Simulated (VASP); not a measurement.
# WC (P6_3/mmc) in VASP: a series of runs, part 2 of 2

VASP 6.6.1. The steps go on from the part before.

## Step 5: Relaxation of cell and atoms, PBE

This run uses another cell than the first one, of 12.34 Å³/atom.

Input file INCAR:

```
PREC     = Accurate       # precision mode
ENCUT    = 600            # plane-wave cutoff, eV
EDIFF    = 1E-6           # SCF threshold, eV
ISMEAR   = 0              # smearing method
SIGMA    = 0.1            # smearing width, eV
LREAL    = F              # projectors in reciprocal space
LASPH    = T              # aspherical terms in the spheres
NELM     = 80             # most SCF steps
ALGO     = Normal         # electronic algorithm
ISIF     = 3              # what is computed and relaxed
LWAVE    = F              # write WAVECAR
LCHARG   = F              # write CHGCAR
GGA      = PE             # functional
IBRION   = 2              # ionic algorithm
NSW      = 90             # ionic steps
EDIFFG   = -0.04          # ionic threshold
```

Input file KPOINTS:

```
regular mesh
0
Gamma
  6 6 2
```

Input file POSCAR:

```
WC
1.0
    3.2587110000      0.0000000000      0.0000000000
   -1.6293555000      2.8221265100      0.0000000000
    0.0000000000      0.0000000000     10.7380368800
W C
4 4
Direct
    0.3333333300      0.6666666700      0.8750000000
    0.6666666700      0.3333333300      0.1250000000
    0.6666666700      0.3333333300      0.3750000000
    0.3333333300      0.6666666700      0.6250000000
    0.6666666700      0.3333333300      0.7500000000
    0.0000000000      0.0000000000      0.0000000000
    0.3333333300      0.6666666700      0.2500000000
    0.0000000000      0.0000000000      0.5000000000
```

The run is started by

```
cat potpaw_PBE.64/W_sv/POTCAR potpaw_PBE.64/C/POTCAR > POTCAR
mpirun -np 1 vasp_std > vasp.out
```

Wall time 18 min (1 thread of AMD EPYC 7R13 (Zen 3), shared host); peak memory 0.27 GiB.

The run converged. Its results:

- Free energy: -87.2035 eV
- Relaxed volume: 10.60 Å³/atom
- Relaxed cell: a = 2.976 Å, b = 2.976 Å, c = 11.052 Å, α = 90.00°, β = 90.00°, γ = 120.00°
- Space group after relaxing (to 0.1 Å): P6_3/mmc (No. 194)
- Pressure after relaxing: 0.1 GPa
- Band gap on the k mesh: zero (bands 36 and 37 overlap by 1.31 eV)

Stress tensor (GPa, compression positive):
```
0.03 0.00 0.00
0.00 0.03 0.00
0.00 0.00 0.21
```

Final structure:
```
W C
1.0
     2.97597    0.00000    0.00000
    -1.48799    2.57727    0.00000
     0.00000    0.00000   11.05209
W C
4 4
Direct
  0.33333 0.66667 0.87707
  0.66667 0.33333 0.12293
  0.66667 0.33333 0.37707
  0.33333 0.66667 0.62293
  0.66667 0.33333 0.75000
  0.00000 0.00000 0.00000
  0.33333 0.66667 0.25000
  0.00000 0.00000 0.50000
```

Levels at points of the mesh, in eV from the Fermi level:
```csv
k point,band 33,band 34,band 35,band 36,band 37,band 38,band 39,band 40
"(0.00, 0.00, 0.00)",-1.26,-1.10,-1.10,-0.13,-0.03,-0.03,0.04,0.04
"(0.50, 0.00, 0.00)",-2.75,-1.67,-1.33,-0.04,1.44,2.64,2.88,2.93
"(0.00, 0.00, 0.50)",-0.84,-0.84,-0.79,-0.79,-0.79,-0.79,0.64,0.64
"(0.50, 0.00, 0.50)",-2.48,-2.48,-0.85,-0.85,2.69,2.69,2.92,2.92
```

Caveat: the k points lie up to 0.41 Å⁻¹ apart in the final cell, too coarse for converged energies and pressures of a metal; spin-orbit coupling is left out, which moves the levels of the heavy elements.

## Step 6: Relaxation of cell and atoms, PBE

Input file INCAR:

```
SYSTEM = WC
PREC = Accurate ; ENCUT = 600
EDIFF = 1E-7 ; ISMEAR = 0
SIGMA = 0.1 ; LREAL = .FALSE.
LASPH = .TRUE. ; NELM = 60
ALGO = Normal ; ISIF = 3
LWAVE = .FALSE. ; LCHARG = .FALSE.
GGA = PE ; IBRION = 2
NSW = 100 ; EDIFFG = -0.01
```

Input file KPOINTS:

```
regular mesh
0
G
  12 12 4
  0 0 0
```

Input file POSCAR:

```
WC
1.0
    2.9740893331      0.0000000000      0.0000000000
   -1.4870446665      2.5756369155      0.0000000000
    0.0000000000      0.0000000000     11.0473406482
W C
4 4
Direct
    0.3333333333      0.6666666667      0.8770723317
    0.6666666667      0.3333333333      0.1229276683
    0.6666666667      0.3333333333      0.3770723317
    0.3333333333      0.6666666667      0.6229276683
    0.6666666667      0.3333333333      0.7500000000
    0.0000000000      0.0000000000      0.0000000000
    0.3333333333      0.6666666667      0.2500000000
    0.0000000000      0.0000000000      0.5000000000
```

Potentials or basis: VASP PAW PBE potentials, release 64 (W_sv, C).

The run is started by

```
cat potpaw_PBE.64/W_sv/POTCAR potpaw_PBE.64/C/POTCAR > POTCAR
mpirun -np 1 vasp_std > vasp.out
```

OUTCAR:

```text
SYSTEM = WC
   PREC = Accurate
   ENCUT = 600
   EDIFF = 1E-7
   ISMEAR = 0
   LREAL = .FALSE.
   LASPH = .TRUE.
   NELM = 60
   ISIF = 3
   GGA = PE
   IBRION = 2
   NSW = 100
   EDIFFG = -0.01

 ion  position               nearest neighbor table
   1  0.333  0.667  0.877-   6 2.19   6 2.19   6 2.19   5 2.22   5 2.22   5 2.22   4 2.81   2 3.21
                             2 3.21   2 3.21
   2  0.667  0.333  0.123-   6 2.19   6 2.19   6 2.19   7 2.22   7 2.22   7 2.22   3 2.81   1 3.21
                             1 3.21   1 3.21
   3  0.667  0.333  0.377-   8 2.19   8 2.19   8 2.19   7 2.22   7 2.22   7 2.22   2 2.81   4 3.21
                             4 3.21   4 3.21
   4  0.333  0.667  0.623-   8 2.19   8 2.19   8 2.19   5 2.22   5 2.22   5 2.22   1 2.81   3 3.21
                             3 3.21   3 3.21
   5  0.667  0.333  0.750-   1 2.22   4 2.22   1 2.22   4 2.22   1 2.22   4 2.22
   6  0.000  0.000  0.000-   1 2.19   2 2.19   1 2.19   2 2.19   2 2.19   1 2.19
   7  0.333  0.667  0.250-   2 2.22   3 2.22   2 2.22   3 2.22   2 2.22   3 2.22
   8  0.000  0.000  0.500-   3 2.19   4 2.19   4 2.19   3 2.19   3 2.19   4 2.19

  LATTYP: Found a hexagonal cell.
 ALAT       =     2.9740893331
 C/A-ratio  =     3.7145288560

  Lattice vectors:

 A1 = (   2.9740893331,   0.0000000000,   0.0000000000)
 A2 = (  -1.4870446665,   2.5756369155,   0.0000000000)
 A3 = (   0.0000000000,   0.0000000000,  11.0473406482)

Analysis of symmetry for initial positions (statically):
=====================================================================
 Subroutine PRICEL returns:
 Original cell was already a primitive cell.

 Routine SETGRP: Setting up the symmetry group for a
 hexagonal supercell.

 Subroutine GETGRP returns: Found 24 space group operations
 (whereof 12 operations were pure point group operations)
 out of a pool of 24 trial point group operations.

The static configuration has the point symmetry D_3d.
 The point group associated with its full space group is D_6h.

Analysis of symmetry for dynamics (positions and initial velocities):
=====================================================================
 Subroutine PRICEL returns:
 Original cell was already a primitive cell.

 Routine SETGRP: Setting up the symmetry group for a
 hexagonal supercell.

 Subroutine GETGRP returns: Found 24 space group operations
 (whereof 12 operations were pure point group operations)
 out of a pool of 24 trial point group operations.

The dynamic configuration has the point symmetry D_3d.
 The point group associated with its full space group is D_6h.

 Subroutine INISYM returns: Found 24 space group operations
 (whereof 12 operations are pure point group operations),
 and found     1 'primitive' translations

----------------------------------------------------------------------------------------

                                     Primitive cell

  volume of cell :      84.6246

  direct lattice vectors                    reciprocal lattice vectors
     2.974089333  0.000000000  0.000000000     0.336237378  0.194126741  0.000000000
    -1.487044666  2.575636916  0.000000000     0.000000000  0.388253482  0.000000000
     0.000000000  0.000000000 11.047340648     0.000000000  0.000000000  0.090519522

  length of vectors
     2.974089333  2.974089333 11.047340648     0.388253482  0.388253482  0.090519522

[... 75 lines left out ...]
   number of dos      NEDOS =    301   number of ions     NIONS =      8
   total plane-waves  NPLWV =  51840
   dimension x,y,z NGX =    24 NGY =   24 NGZ =   90
   dimension x,y,z NGXF=    48 NGYF=   48 NGZF=  180
   ions per type =               4   4
   NGX,Y,Z   is equivalent  to a cutoff of  13.42, 13.42, 13.54 a.u.
   NGXF,Y,Z  is equivalent  to a cutoff of  26.83, 26.83, 27.09 a.u.
 SYSTEM =  WC
   PREC   = accura    normal or accurate (medium, high low for compatibility)
   ISTART =      0    job   : 0-new  1-cont  2-samecut
   ICHARG =      2    charge: 1-file 2-atom 10-const
   ISPIN  =      1    spin polarized calculation?
   LNONCOLLINEAR =      F non collinear calculations
   LSORBIT =      F    spin-orbit coupling
   LASPH  =      T    aspherical Exc in radial PAW
   ENCUT  =  600.0 eV  44.10 Ry    6.64 a.u.   5.94  5.94 22.06*2*pi/ulx,y,z
   NELM   =     60;   NELMIN=  2; NELMDL= -5     # of ELM steps
   EDIFF  = 0.1E-06   stopping-criterion for ELM
   LREAL  =      F    real-space projection
   EDIFFG = -.1E-01   stopping-criterion for IOM
   NSW    =    100    number of steps for IOM
   IBRION =      2    ionic relax: 0-MD 1-quasi-New 2-CG
   NFREE  =      1    steps in history (QN), initial steepest desc. (CG)
   ISIF   =      3    stress and relaxation
   ISYM   =      2    0-nonsym 1-usesym 2-fastsym
   POTIM  = 0.5000    time-step for ionic-motion
   TEBEG  =    0.0;   TEEND  =   0.0 temperature during run
   PSTRESS=    0.0 pullay stress
   NELECT =      72.0000    total number of electrons
   NUPDOWN=      -1.0000    fix difference up-down
   EMIN   =  10.00;   EMAX   =-10.00  energy-range for DOS
   EFERMI =   0.00;   METHOD = LEGACY
   ISMEAR =     0;   SIGMA  =   0.10  broadening in eV -4-tet -1-fermi 0-gaus
   EFERMI_NEDOS =   21; number of points for ismear=-14 and -15
   IALGO  =     38    algorithm
   IMIX   =      4    mixing-type and parameters
     AMIX     =   0.40;   BMIX     =  1.00
     AMIX_MAG =   1.60;   BMIX_MAG =  1.00
  volume/ion in A,a.u.               =      10.58        71.38
  Fermi-wavevector in a.u.,A,eV,Ry     =   1.551268  2.931472 32.741505  2.406433
  Thomas-Fermi vector in A             =   2.655812
   LORBIT       =      0    0 simple, 1 ext, 2 COOP (PROOUT), +10 PAW based schemes
   GGA     = PE    functional components
   LHFCALC =     F    Hartree Fock is set to
   AEXX    =    0.0000 exact exchange contribution
   IVDW    =     0    specifies the selected vdW correction
   LEPSILON=     F    determine dielectric tensor
   LRPA    =     F    only Hartree local field effects (RPA)
 conjugate gradient relaxation of ions
 non-spin polarized calculation
 Gauss-broadening in eV      SIGMA  =   0.10
  energy-cutoff  :      600.00
  volume of cell :       84.62
 maximum number of plane-waves:      2868
 NGX is ok and might be reduce to    24

--------------------------------------- Ionic step        1  -------------------------------------------

 number of electron      72.0000012 magnetization

 Free energy of the ion-electron system (eV)
  ---------------------------------------------------
  ext. energy  EPLUGINS =         0.00000000
  ---------------------------------------------------
  free energy    TOTEN  =       -87.19933929 eV

  energy without entropy =      -87.18063690  energy(sigma->0) =      -87.18998809

------------------------ aborting loop because EDIFF is reached ----------------------------------------

  FORCE on cell =-STRESS in cart. coord.  units (eV):
  Direction    XX          YY          ZZ          XY          YZ          ZX
  --------------------------------------------------------------------------------------
  -------------------------------------------------------------------------------------
  Total        0.2716935      0.2716935      0.6444514      0.0000000     -0.0000000      0.0000000
  in kB        5.1439103      5.1439103     12.2012518      0.0000000     -0.0000000      0.0000000
  external PRESSURE =       7.4963575 kB  Pullay stress =       0.0000000 kB
[... 239 lines left out ...]
--------------------------------------- Ionic step        7  -------------------------------------------

 number of electron      72.0000011 magnetization

 Free energy of the ion-electron system (eV)
  ---------------------------------------------------
  ext. energy  EPLUGINS =         0.00000000
  ---------------------------------------------------
  free energy    TOTEN  =       -87.20474403 eV

  energy without entropy =      -87.18498740  energy(sigma->0) =      -87.19486572

 E-fermi :  11.6961     XC(G=0): -13.6767

 val. band max:       11.6931269425   @ k =   0.1667   0.0833   0.0000
 cond. band min:      11.6991536452   @ k =   0.3333  -0.0000   0.2500
 fundamental gap:      0.0060267028
 Fermi energy:        11.6961394591

 k-point     1 :       0.0000    0.0000    0.0000
  band No.  band energies     occupation
      1     -63.1192      2.00000
      2     -63.1068      2.00000
      3     -63.0980      2.00000
      4     -63.0856      2.00000
      5     -27.7129      2.00000
      6     -27.4728      2.00000
[... 1093 lines left out ...]
     42      13.9263      0.00000
     43      14.6809      0.00000

 [... further k-points ...]

------------------------ aborting loop because EDIFF is reached ----------------------------------------

  FORCE on cell =-STRESS in cart. coord.  units (eV):
  Direction    XX          YY          ZZ          XY          YZ          ZX
  --------------------------------------------------------------------------------------
  -------------------------------------------------------------------------------------
  Total       -0.0011128     -0.0011128      0.0011123     -0.0000000      0.0000000      0.0000000
  in kB       -0.0210265     -0.0210265      0.0210168     -0.0000000      0.0000000      0.0000000
  external PRESSURE =      -0.0070121 kB  Pullay stress =       0.0000000 kB
[... 23 lines left out ...]
  FREE ENERGIE OF THE ION-ELECTRON SYSTEM (eV)
  ---------------------------------------------------
  free  energy   TOTEN  =       -87.2047440327 eV

  energy  without entropy=      -87.1849873997  energy(sigma->0) =      -87.19486572

 reached required accuracy - stopping structural energy minimisation
```

Wall time 21 min (1 thread of AMD EPYC 7R13 (Zen 3), shared host); peak memory 0.32 GiB.

What came out:

```yaml
Free_energy: -87.2047 eV
Relaxed_volume: 10.60 Å³/atom
Relaxed_cell: a = 2.979 Å, b = 2.979 Å, c = 11.031 Å, α = 90.00°, β = 90.00°, γ = 120.00°
Space_group_after_relaxing_to_0.1_Å: P6_3/mmc (No. 194)
Energy_gained_by_relaxing: 0.7 meV/atom
Ionic_steps: 7
Pressure_after_relaxing: 0.0 GPa
Band_gap_on_the_k_mesh: zero (bands 36 and 37 overlap by 1.31 eV)
```

The path:
| step | energy change (eV) | largest force (eV/Å) | pressure (GPa) | volume (Å³) |
| --- | --- | --- | --- | --- |
| 1 | 0.0000 | 0.3083 | 0.75 | 84.62 |
| 2 | 0.0033 | 0.2965 | -2.11 | 85.23 |
| 3 | -0.0046 | 0.0401 | -0.51 | 84.88 |
| 4 | -0.0045 | 0.0493 | 0.90 | 84.57 |
| 5 | -0.0051 | 0.0016 | 0.14 | 84.74 |
| 6 | -0.0053 | 0.0012 | 0.07 | 84.76 |
| 7 | -0.0054 | 0.0001 | 0.00 | 84.79 |

Final structure:
```
W C
1.0
     2.97924    0.00000    0.00000
    -1.48962    2.58010    0.00000
     0.00000    0.00000   11.03076
W C
4 4
Cartesian
  0.0000 1.7201 9.6837
  1.4896 0.8600 1.3471
  1.4896 0.8600 4.1683
  0.0000 1.7201 6.8625
  1.4896 0.8600 8.2731
  0.0000 0.0000 0.0000
  0.0000 1.7201 2.7577
  0.0000 0.0000 5.5154
```

Caveat: spin-orbit coupling is left out, which moves the levels of the heavy elements.

## Step 7: The runs side by side

| task | cell | k mesh | cutoff (eV) | gap on the mesh (eV) | pressure (GPa) | relaxed volume (Å³/atom) |
| --- | --- | --- | --- | --- | --- | --- |
| single point | a = 2.974, b = 2.974, c = 11.047 Å, angles 90.0, 90.0, 120.0°, 8 atoms, atomic positions A | 6 × 6 × 2 | 520 | none | 0.8 | - |
| single point | a = 3.259, b = 3.259, c = 10.738 Å, angles 90.0, 90.0, 120.0°, 8 atoms, atomic positions B | 6 × 6 × 2 | 520 | none | -35.9 | - |
| single point | a = 2.976, b = 2.976, c = 11.029 Å, angles 90.0, 90.0, 120.0°, 8 atoms, atomic positions C | 12 × 12 × 4 | 520 | none | 1.0 | - |
| relaxation of cell and atoms | relaxed from a = 3.259, b = 3.259, c = 10.738 Å, angles 90.0, 90.0, 120.0°, 8 atoms, atomic positions B | 6 × 6 × 2 | 600 | none | 0.1 | 10.60 |
| relaxation of cell and atoms | relaxed from a = 2.974, b = 2.974, c = 11.047 Å, angles 90.0, 90.0, 120.0°, 8 atoms, atomic positions A | 12 × 12 × 4 | 600 | none | 0.0 | 10.60 |

Alike in all rows: level PBE; potentials or basis VASP PAW PBE potentials, release 64 (W_sv, C); no spin polarisation; smearing gaussian 0.1 eV.

Caveats: some runs use coarse meshes; spin-orbit coupling is left out, which moves the levels of the heavy elements; forces of over 1 eV/Å act on the atoms, so gaps and moduli don't describe the material at rest (at least some runs).

Absolute energies hang on the potentials; compare differences alone.

The gap in the log of VASP goes by the Fermi energy; the results here count the filled bands.